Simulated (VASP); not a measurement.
# WC (P6_3mc) in VASP: relaxation of cell and atoms with PBE

Aim: the relaxation of cell and atoms of WC with PBE.

Everything below comes from runs of VASP 6.6.1. Logs are shortened: lines on timing, memory, paths and dates and some standing lists are left out, and cuts for length are marked.

## (1) The cell of the first run

It takes space group P6_3mc (No. 186, hexagonal). Conventional cell: a = 3.574 Å, b = 3.574 Å, c = 8.787 Å, α = 90.00°, β = 90.00°, γ = 120.00°. Within 2.7 Å of W (site symmetry 3m) lie 4 C at 2.07 Å. W (site symmetry 3m) has 5 C at 2.06 to 2.22 Å within 2.7 Å. C (site symmetry 3m) has 4 W at 2.06 to 2.07 Å within 2.7 Å. Within 2.7 Å of C (site symmetry 3m) lie 5 W at 2.07 to 2.22 Å.

## (2) Relaxation of cell and atoms, PBE

Contents of INCAR:

```
PREC = Accurate
ENCUT = 600
EDIFF = 1E-7
ISMEAR = 0
SIGMA = 0.1
LREAL = F
LASPH = T
NELM = 120
ALGO = Normal
ISIF = 3
LWAVE = F
LCHARG = F
GGA = PE
IBRION = 2
NSW = 100
EDIFFG = -0.01
GGA_COMPAT = F
NELMIN = 4
```

Contents of KPOINTS:

```
regular mesh
0
Gamma
  12 12 4
```

Contents of POSCAR:

```
WC
1.0
    3.5740401355      0.0000000000      0.0000000000
   -1.7870200678      3.0952095515      0.0000000000
    0.0000000000      0.0000000000      8.7871208743
W C
4 4
Direct
    0.6666666667      0.3333333333      0.9811379863
    0.0000000000      0.0000000000      0.2139571021
    0.3333333333      0.6666666667      0.4811379863
    0.0000000000      0.0000000000      0.7139571021
    0.6666666667      0.3333333333      0.2166629605
    0.0000000000      0.0000000000      0.4613768711
    0.3333333333      0.6666666667      0.7166629605
    0.0000000000      0.0000000000      0.9613768711
```

Potentials or basis: VASP PAW PBE potentials, release 64 (W_sv, C).

Started as:

```bash
$ cat potpaw_PBE.64/W_sv/POTCAR potpaw_PBE.64/C/POTCAR > POTCAR
$ mpirun -np 1 vasp_std > vasp.out
```

OUTCAR:

```text
PREC = Accurate
   ENCUT = 600
   EDIFF = 1E-7
   ISMEAR = 0
   LREAL = F
   LASPH = T
   NELM = 120
   ISIF = 3
   GGA = PE
   IBRION = 2
   NSW = 100
   EDIFFG = -0.01
   NELMIN = 4

 ion  position               nearest neighbor table
   1  0.667  0.333  0.981-   5 2.07   8 2.07   8 2.07   8 2.07   2 2.91   2 2.91   2 2.91   4 3.13
                             4 3.13   4 3.13
   2  0.000  0.000  0.214-   5 2.06   5 2.06   5 2.06   6 2.17   8 2.22   1 2.91   1 2.91   1 2.91
                             3 3.13   3 3.13   3 3.13
   3  0.333  0.667  0.481-   7 2.07   6 2.07   6 2.07   6 2.07   4 2.91   4 2.91   4 2.91   2 3.13
                             2 3.13   2 3.13
   4  0.000  0.000  0.714-   7 2.06   7 2.06   7 2.06   8 2.17   6 2.22   3 2.91   3 2.91   3 2.91
                             1 3.13   1 3.13   1 3.13
   5  0.667  0.333  0.217-   2 2.06   2 2.06   2 2.06   1 2.07
   6  0.000  0.000  0.461-   3 2.07   3 2.07   3 2.07   2 2.17   4 2.22
   7  0.333  0.667  0.717-   4 2.06   4 2.06   4 2.06   3 2.07
   8  0.000  0.000  0.961-   1 2.07   1 2.07   1 2.07   4 2.17   2 2.22

  LATTYP: Found a hexagonal cell.
 ALAT       =     3.5740401355
 C/A-ratio  =     2.4585960261

  Lattice vectors:

 A1 = (   3.5740401355,   0.0000000000,   0.0000000000)
 A2 = (  -1.7870200678,   3.0952095515,   0.0000000000)
 A3 = (   0.0000000000,   0.0000000000,   8.7871208743)

Analysis of symmetry for initial positions (statically):
=====================================================================
 Subroutine PRICEL returns:
 Original cell was already a primitive cell.

 Routine SETGRP: Setting up the symmetry group for a
 hexagonal supercell.

 Subroutine GETGRP returns: Found 12 space group operations
 (whereof  6 operations were pure point group operations)
 out of a pool of 24 trial point group operations.

The static configuration has the point symmetry C_3v.
 The point group associated with its full space group is C_6v.

Analysis of symmetry for dynamics (positions and initial velocities):
=====================================================================
 Subroutine PRICEL returns:
 Original cell was already a primitive cell.

 Routine SETGRP: Setting up the symmetry group for a
 hexagonal supercell.

 Subroutine GETGRP returns: Found 12 space group operations
 (whereof  6 operations were pure point group operations)
 out of a pool of 24 trial point group operations.

The dynamic configuration has the point symmetry C_3v.
 The point group associated with its full space group is C_6v.

 Subroutine INISYM returns: Found 12 space group operations
 (whereof  6 operations are pure point group operations),
 and found     1 'primitive' translations

----------------------------------------------------------------------------------------

                                     Primitive cell

  volume of cell :      97.2067

  direct lattice vectors                    reciprocal lattice vectors
     3.574040136  0.000000000  0.000000000     0.279795403  0.161539951  0.000000000
    -1.787020068  3.095209551  0.000000000     0.000000000  0.323079902  0.000000000
     0.000000000  0.000000000  8.787120874     0.000000000  0.000000000  0.113802918

  length of vectors
     3.574040136  3.574040136  8.787120874     0.323079902  0.323079902  0.113802918

  position of ions in fractional coordinates (direct lattice)
     0.666666667  0.333333333  0.981137986
     0.000000000  0.000000000  0.213957102
     0.333333333  0.666666667  0.481137986
     0.000000000  0.000000000  0.713957102
     0.666666667  0.333333333  0.216662961
     0.000000000  0.000000000  0.461376871
     0.333333333  0.666666667  0.716662961
     0.000000000  0.000000000  0.961376871

  ion indices of the primitive-cell ions
   primitive index   ion index
                 1           1
                 2           2
                 3           3
                 4           4
                 5           5
                 6           6
                 7           7
                 8           8

----------------------------------------------------------------------------------------

 KPOINTS: regular mesh

Automatic generation of k-mesh.
 Grid dimensions read from file:
 generate k-points for:   12   12    4

 Generating k-lattice:

  Cartesian coordinates                     Fractional coordinates (reciprocal lattice)
     0.023316284  0.013461663  0.000000000     0.083333333  0.000000000  0.000000000
     0.000000000  0.026923325  0.000000000     0.000000000  0.083333333  0.000000000
     0.000000000  0.000000000  0.028450730     0.000000000  0.000000000  0.250000000

  Length of vectors
     0.026923325  0.026923325  0.028450730

  Shift w.r.t. Gamma in fractional coordinates (k-lattice)
     0.000000000  0.000000000  0.000000000

 Subroutine IBZKPT returns following result:
 ===========================================

 Found     57 irreducible k-points:

 Following reciprocal coordinates:
            Coordinates               Weight
  0.000000  0.000000  0.000000      1.000000
  0.083333  0.000000  0.000000      6.000000
  0.166667  0.000000  0.000000      6.000000
  0.250000  0.000000  0.000000      6.000000
  0.333333  0.000000  0.000000      6.000000
  0.416667 -0.000000  0.000000      6.000000
[... 16 lines left out ...]
  0.250000  0.000000  0.250000     12.000000
  0.333333  0.000000  0.250000     12.000000
 [... further k-points ...]
   k-points           NKPTS =     57   k-points in BZ     NKDIM =     57   number of bands    NBANDS=     43
   number of dos      NEDOS =    301   number of ions     NIONS =      8
   total plane-waves  NPLWV =  63000
   dimension x,y,z NGX =    30 NGY =   30 NGZ =   70
   dimension x,y,z NGXF=    60 NGYF=   60 NGZF=  140
   ions per type =               4   4
   NGX,Y,Z   is equivalent  to a cutoff of  13.95, 13.95, 13.24 a.u.
   NGXF,Y,Z  is equivalent  to a cutoff of  27.91, 27.91, 26.49 a.u.
 SYSTEM =  unknown system
   PREC   = accura    normal or accurate (medium, high low for compatibility)
   ISTART =      0    job   : 0-new  1-cont  2-samecut
   ICHARG =      2    charge: 1-file 2-atom 10-const
   ISPIN  =      1    spin polarized calculation?
   LNONCOLLINEAR =      F non collinear calculations
   LSORBIT =      F    spin-orbit coupling
   LASPH  =      T    aspherical Exc in radial PAW
   ENCUT  =  600.0 eV  44.10 Ry    6.64 a.u.   7.14  7.14 17.55*2*pi/ulx,y,z
   NELM   =    120;   NELMIN=  4; NELMDL= -5     # of ELM steps
   EDIFF  = 0.1E-06   stopping-criterion for ELM
   LREAL  =      F    real-space projection
   EDIFFG = -.1E-01   stopping-criterion for IOM
   NSW    =    100    number of steps for IOM
   IBRION =      2    ionic relax: 0-MD 1-quasi-New 2-CG
   NFREE  =      1    steps in history (QN), initial steepest desc. (CG)
   ISIF   =      3    stress and relaxation
   ISYM   =      2    0-nonsym 1-usesym 2-fastsym
   POTIM  = 0.5000    time-step for ionic-motion
   TEBEG  =    0.0;   TEEND  =   0.0 temperature during run
   PSTRESS=    0.0 pullay stress
   NELECT =      72.0000    total number of electrons
   NUPDOWN=      -1.0000    fix difference up-down
   EMIN   =  10.00;   EMAX   =-10.00  energy-range for DOS
   EFERMI =   0.00;   METHOD = LEGACY
   ISMEAR =     0;   SIGMA  =   0.10  broadening in eV -4-tet -1-fermi 0-gaus
   EFERMI_NEDOS =   21; number of points for ismear=-14 and -15
   IALGO  =     38    algorithm
   IMIX   =      4    mixing-type and parameters
     AMIX     =   0.40;   BMIX     =  1.00
     AMIX_MAG =   1.60;   BMIX_MAG =  1.00
  volume/ion in A,a.u.               =      12.15        82.00
  Fermi-wavevector in a.u.,A,eV,Ry     =   1.481223  2.799105 29.851456  2.194020
  Thomas-Fermi vector in A             =   2.595159
   LORBIT       =      0    0 simple, 1 ext, 2 COOP (PROOUT), +10 PAW based schemes
   GGA     = PE    functional components
   LHFCALC =     F    Hartree Fock is set to
   AEXX    =    0.0000 exact exchange contribution
   IVDW    =     0    specifies the selected vdW correction
   LEPSILON=     F    determine dielectric tensor
   LRPA    =     F    only Hartree local field effects (RPA)
 conjugate gradient relaxation of ions
 non-spin polarized calculation
 Gauss-broadening in eV      SIGMA  =   0.10
  energy-cutoff  :      600.00
  volume of cell :       97.21
 maximum number of plane-waves:      3276
 NGX is ok and might be reduce to    30

--------------------------------------- Ionic step        1  -------------------------------------------

 number of electron      71.9999995 magnetization

 Free energy of the ion-electron system (eV)
  ---------------------------------------------------
  ext. energy  EPLUGINS =         0.00000000
  ---------------------------------------------------
  free energy    TOTEN  =       -86.26315859 eV

  energy without entropy =      -86.24218572  energy(sigma->0) =      -86.25267216

------------------------ aborting loop because EDIFF is reached ----------------------------------------

  FORCE on cell =-STRESS in cart. coord.  units (eV):
  Direction    XX          YY          ZZ          XY          YZ          ZX
  --------------------------------------------------------------------------------------
  -------------------------------------------------------------------------------------
  Total        0.7685094      0.7685094      0.0719515     -0.0000000      0.0000000     -0.0000000
  in kB       12.6667066     12.6667066      1.1859176     -0.0000000      0.0000000     -0.0000000
  external PRESSURE =       8.8397769 kB  Pullay stress =       0.0000000 kB
[... 237 lines left out ...]
  energy  without entropy=      -86.2442041227  energy(sigma->0) =      -86.25481046

--------------------------------------- Ionic step        7  -------------------------------------------

 number of electron      71.9999992 magnetization

 Free energy of the ion-electron system (eV)
  ---------------------------------------------------
  ext. energy  EPLUGINS =         0.00000000
  ---------------------------------------------------
  free energy    TOTEN  =       -86.26542546 eV

  energy without entropy =      -86.24419756  energy(sigma->0) =      -86.25481151

 E-fermi :   9.5528     XC(G=0): -12.6790

 val. band max:        9.5382745426   @ k =   0.3333   0.0000   0.0000
 cond. band min:       9.5529526162   @ k =   0.1667   0.0833   0.2500
 fundamental gap:      0.0146780736
 Fermi energy:         9.5528353723

 k-point     1 :       0.0000    0.0000    0.0000
  band No.  band energies     occupation
      1     -64.8817      2.00000
      2     -64.8769      2.00000
      3     -64.7287      2.00000
      4     -64.7239      2.00000
      5     -29.3589      2.00000
      6     -29.2137      2.00000
[... 1093 lines left out ...]
     42      12.4555      0.00000
     43      12.8970      0.00000

 [... further k-points ...]

------------------------ aborting loop because EDIFF is reached ----------------------------------------

  FORCE on cell =-STRESS in cart. coord.  units (eV):
  Direction    XX          YY          ZZ          XY          YZ          ZX
  --------------------------------------------------------------------------------------
  -------------------------------------------------------------------------------------
  Total        0.0017353      0.0017353     -0.0103993     -0.0000000      0.0000000      0.0000000
  in kB        0.0285500      0.0285500     -0.1710968     -0.0000000      0.0000000      0.0000000
  external PRESSURE =      -0.0379989 kB  Pullay stress =       0.0000000 kB
[... 23 lines left out ...]
  FREE ENERGIE OF THE ION-ELECTRON SYSTEM (eV)
  ---------------------------------------------------
  free  energy   TOTEN  =       -86.2654254643 eV

  energy  without entropy=      -86.2441975564  energy(sigma->0) =      -86.25481151

 reached required accuracy - stopping structural energy minimisation
```

It took 42 min on 1 thread of Intel Xeon 8259CL, shared host; peak memory 0.4 GiB.

What came out:

```yaml
Free_energy: -86.2654 eV
Relaxed_volume: 12.17 Å³/atom
Relaxed_cell: a = 3.582 Å, b = 3.582 Å, c = 8.765 Å, α = 90.00°, β = 90.00°, γ = 120.00°
Space_group_after_relaxing_to_0.1_Å: P6_3mc (No. 186)
Energy_gained_by_relaxing: 0.3 meV/atom
Ionic_steps: 7
Pressure_after_relaxing: 0.0 GPa
Largest_force_after_relaxing: 0.008 eV/Å
Band_gap_on_the_k_mesh: zero (bands 36 and 37 overlap by 0.89 eV)
```

Forces on the atoms (eV/Å):
```
W    0.000  0.000  0.000
W    0.000  0.000 -0.003
W    0.000  0.000  0.000
W    0.000  0.000 -0.003
C    0.000  0.000 -0.006
C    0.000  0.000  0.008
C    0.000  0.000 -0.006
C    0.000  0.000  0.008
```

Step by step:
| step | energy change (eV) | largest force (eV/Å) | pressure (GPa) | volume (Å³) |
| --- | --- | --- | --- | --- |
| 1 | 0.0000 | 0.0772 | 0.88 | 97.21 |
| 2 | 0.0031 | 0.0525 | -2.23 | 98.15 |
| 3 | -0.0015 | 0.0337 | -0.26 | 97.55 |
| 4 | -0.0021 | 0.0450 | -0.02 | 97.43 |
| 5 | -0.0021 | 0.0461 | 0.00 | 97.42 |
| 6 | -0.0023 | 0.0142 | 0.00 | 97.37 |
| 7 | -0.0023 | 0.0083 | 0.00 | 97.38 |

Final structure:
```
W C
1.0
     3.58170    0.00000    0.00000
    -1.79085    3.10184    0.00000
     0.00000    0.00000    8.76521
W C
4 4
Direct
  0.66667 0.33333 0.98051
  0.00000 0.00000 0.21416
  0.33333 0.66667 0.48051
  0.00000 0.00000 0.71416
  0.66667 0.33333 0.21709
  0.00000 0.00000 0.46138
  0.33333 0.66667 0.71709
  0.00000 0.00000 0.96138
```

Caveat: spin-orbit coupling is left out, which moves the levels of the heavy elements.
